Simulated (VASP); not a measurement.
# ReB3 (P6_3/mmc) in VASP: single point with PBE

Aim: the single point of ReB3 with PBE.

All numbers are computed with VASP 6.6.1; they aren't measurements. Logs are shortened: lines on timing, memory, paths and dates and some standing lists are left out, and cuts for length are marked.

## 1. The cell of the first run

The structure is hexagonal, space group P6_3/mmc (No. 194). Conventional cell: a = 4.620 Å, b = 4.620 Å, c = 3.708 Å, α = 90.00°, β = 90.00°, γ = 120.00°. Re (site symmetry -6m2) has 12 B at 2.28 to 2.31 Å within 3.0 Å. Within 3.0 Å of B (site symmetry mm2) lie 4 Re at 2.28 to 2.31 Å and 8 B at 2.29 to 2.31 Å.

## 2. Single point, PBE

INCAR

```
ALGO = Normal ; EDIFF = 1E-6
ENCUT = 600 ; GGA = PE
GGA_COMPAT = F ; ISIF = 2
ISMEAR = 0 ; LASPH = T
LCHARG = F ; LREAL = F
LWAVE = F ; NBANDS = 26
NELM = 120 ; PREC = Accurate
SIGMA = 0.1
```

KPOINTS

```
k-points
0
Gamma
  6 6 6
```

POSCAR

```
ReB3
1.0
    4.6196760754      0.0000000000      0.0000000000
   -2.3098380377      4.0007568385      0.0000000000
    0.0000000000      0.0000000000      3.7080028310
Re B
2 6
Direct
    0.3333333333      0.6666666667      0.2500000000
    0.6666666667      0.3333333333      0.7500000000
    0.8330000000      0.6660000000      0.2500000000
    0.1670000000      0.8330000000      0.7500000000
    0.3340000000      0.1670000000      0.2500000000
    0.1670000000      0.3340000000      0.7500000000
    0.8330000000      0.1670000000      0.2500000000
    0.6660000000      0.8330000000      0.7500000000
```

Potentials or basis: VASP PAW PBE potentials, release 64 (Re, B).

Command:

```console
cat potpaw_PBE.64/Re/POTCAR potpaw_PBE.64/B/POTCAR > POTCAR
mpirun -np 1 vasp_std > vasp.out
```

OUTCAR:

```text
EDIFF = 1E-6
   ENCUT = 600
   GGA = PE
   ISIF = 2
   ISMEAR = 0
   LASPH = T
   LREAL = F
   NELM = 120
   PREC = Accurate

 ion  position               nearest neighbor table
   1  0.333  0.667  0.250-   4 2.28   4 2.28   6 2.28   6 2.28   8 2.28   8 2.28   5 2.31   3 2.31
                             7 2.31   7 2.31   5 2.31   3 2.31   2 3.25   2 3.25   2 3.25   2 3.25
   2  0.667  0.333  0.750-   7 2.28   7 2.28   3 2.28   3 2.28   5 2.28   5 2.28   8 2.31   6 2.31
                             4 2.31   4 2.31   8 2.31   6 2.31   1 3.25   1 3.25   1 3.25   1 3.25
   3  0.833  0.666  0.250-   2 2.28   2 2.28   1 2.31   1 2.31
   4  0.167  0.833  0.750-   1 2.28   1 2.28   2 2.31   2 2.31
   5  0.334  0.167  0.250-   2 2.28   2 2.28   1 2.31   1 2.31
   6  0.167  0.334  0.750-   1 2.28   1 2.28   2 2.31   2 2.31
   7  0.833  0.167  0.250-   2 2.28   2 2.28   1 2.31   1 2.31
   8  0.666  0.833  0.750-   1 2.28   1 2.28   2 2.31   2 2.31

  LATTYP: Found a hexagonal cell.
 ALAT       =     4.6196760754
 C/A-ratio  =     0.8026542923

  Lattice vectors:

 A1 = (   4.6196760754,   0.0000000000,   0.0000000000)
 A2 = (  -2.3098380377,   4.0007568385,   0.0000000000)
 A3 = (   0.0000000000,   0.0000000000,   3.7080028310)

Analysis of symmetry for initial positions (statically):
=====================================================================
 Subroutine PRICEL returns:
 Original cell was already a primitive cell.

 Routine SETGRP: Setting up the symmetry group for a
 hexagonal supercell.

 Subroutine GETGRP returns: Found 24 space group operations
 (whereof 12 operations were pure point group operations)
 out of a pool of 24 trial point group operations.

The static configuration has the point symmetry D_3d.
 The point group associated with its full space group is D_6h.

Analysis of symmetry for dynamics (positions and initial velocities):
=====================================================================
 Subroutine PRICEL returns:
 Original cell was already a primitive cell.

 Routine SETGRP: Setting up the symmetry group for a
 hexagonal supercell.

 Subroutine GETGRP returns: Found 24 space group operations
 (whereof 12 operations were pure point group operations)
 out of a pool of 24 trial point group operations.

The dynamic configuration has the point symmetry D_3d.
 The point group associated with its full space group is D_6h.

 Subroutine INISYM returns: Found 24 space group operations
[... 115 lines left out ...]
   ISIF   =      2    stress and relaxation
   ISYM   =      2    0-nonsym 1-usesym 2-fastsym
   POTIM  = 0.5000    time-step for ionic-motion
   TEBEG  =    0.0;   TEEND  =   0.0 temperature during run
   PSTRESS=    0.0 pullay stress
   NELECT =      32.0000    total number of electrons
   NUPDOWN=      -1.0000    fix difference up-down
   EMIN   =  10.00;   EMAX   =-10.00  energy-range for DOS
   EFERMI =   0.00;   METHOD = LEGACY
   ISMEAR =     0;   SIGMA  =   0.10  broadening in eV -4-tet -1-fermi 0-gaus
   EFERMI_NEDOS =   21; number of points for ismear=-14 and -15
   IALGO  =     38    algorithm
   IMIX   =      4    mixing-type and parameters
     AMIX     =   0.40;   BMIX     =  1.00
     AMIX_MAG =   1.60;   BMIX_MAG =  1.00
  volume/ion in A,a.u.               =       8.57        57.81
  Fermi-wavevector in a.u.,A,eV,Ry     =   1.270068  2.400080 21.947180  1.613072
  Thomas-Fermi vector in A             =   2.403075
   LORBIT       =      0    0 simple, 1 ext, 2 COOP (PROOUT), +10 PAW based schemes
   GGA     = PE    functional components
   LHFCALC =     F    Hartree Fock is set to
   AEXX    =    0.0000 exact exchange contribution
   IVDW    =     0    specifies the selected vdW correction
   LEPSILON=     F    determine dielectric tensor
   LRPA    =     F    only Hartree local field effects (RPA)
 non-spin polarized calculation
 Gauss-broadening in eV      SIGMA  =   0.10
  energy-cutoff  :      600.00
  volume of cell :       68.53
 maximum number of plane-waves:      2318
 NGX is ok and might be reduce to    40

 number of electron      32.0000001 magnetization

 Free energy of the ion-electron system (eV)
  ---------------------------------------------------
  ext. energy  EPLUGINS =         0.00000000
  ---------------------------------------------------
  free energy    TOTEN  =       -58.41150555 eV

  energy without entropy =      -58.39574645  energy(sigma->0) =      -58.40362600

 E-fermi :   9.1616     XC(G=0): -13.0448

 val. band max:        9.0764069864   @ k =   0.5000   0.0000   0.5000
 cond. band min:       9.1692361404   @ k =   0.3333   0.0000   0.5000
 fundamental gap:      0.0928291540
 Fermi energy:         9.1615730451

 k-point     1 :       0.0000    0.0000    0.0000
  band No.  band energies     occupation
      1      -6.3494      2.00000
      2      -0.9497      2.00000
      3       0.1681      2.00000
      4       0.1681      2.00000
      5       0.6784      2.00000
      6       1.8494      2.00000
[... 685 lines left out ...]
     25      15.1036      0.00000
     26      15.2314      0.00000

 [... further k-points ...]

------------------------ aborting loop because EDIFF is reached ----------------------------------------

  FORCE on cell =-STRESS in cart. coord.  units (eV):
  Direction    XX          YY          ZZ          XY          YZ          ZX
  --------------------------------------------------------------------------------------
  -------------------------------------------------------------------------------------
  Total       -4.2930924     -4.2930924      5.6960182      0.0000000     -0.0000000      0.0000000
  in kB     -100.3661069   -100.3661069    133.1644245      0.0000000     -0.0000000      0.0000000
  external PRESSURE =     -22.5225965 kB  Pullay stress =       0.0000000 kB

 VOLUME and BASIS-vectors are now :
 -----------------------------------------------------------------------------
  energy-cutoff  :      600.00
  volume of cell :       68.53
      direct lattice vectors                 reciprocal lattice vectors
     4.619676075  0.000000000  0.000000000     0.216465394  0.124976353  0.000000000
    -2.309838038  4.000756839  0.000000000     0.000000000  0.249952707  0.000000000
     0.000000000  0.000000000  3.708002831     0.000000000  0.000000000  0.269686957

 POSITION                                       TOTAL-FORCE (eV/Angst)
 -----------------------------------------------------------------------------------
     -0.00000      2.66717      0.92700         0.000000     -0.000000      0.000000
      2.30984      1.33359      2.78100         0.000000     -0.000000     -0.000000
      2.30984      2.66450      0.92700         0.000000      1.523799      0.000000
     -1.15261      3.33263      2.78100        -1.319649      0.761900     -0.000000
      1.15723      0.66813      0.92700        -1.319649     -0.761900      0.000000
      0.00000      1.33625      2.78100         0.000000     -1.523799     -0.000000
      3.46245      0.66813      0.92700         1.319649     -0.761900      0.000000
      1.15261      3.33263      2.78100         1.319649      0.761900     -0.000000
 -----------------------------------------------------------------------------------
    total drift:                               -0.000000      0.000000     -0.000000

  FREE ENERGIE OF THE ION-ELECTRON SYSTEM (eV)
  ---------------------------------------------------
  free  energy   TOTEN  =       -58.4115055466 eV

  energy  without entropy=      -58.3957464501  energy(sigma->0) =      -58.40362600
```

It took 1.8 min on 1 thread of Intel Xeon 8481C, shared host; peak memory 0.23 GiB.

Results:

- Free energy: -58.4115 eV
- Pressure: -2.3 GPa
- Largest force: 1.524 eV/Å
- Band gap on the k mesh: zero (bands 16 and 17 overlap by 1.70 eV)

Forces on the atoms (eV/Å):
```
Re   0.000  0.000  0.000
Re   0.000  0.000  0.000
B    0.000  1.524  0.000
B   -1.320  0.762  0.000
B   -1.320 -0.762  0.000
B    0.000 -1.524  0.000
B    1.320 -0.762  0.000
B    1.320  0.762  0.000
```

Caveat: the stress differs along the axes, from -10 to 13 GPa; spin-orbit coupling is left out, which moves the levels of the heavy elements; forces of over 1 eV/Å act on the atoms, so gaps and moduli don't describe the material at rest.

The gap in the log of VASP goes by the Fermi energy; the results here count the filled bands.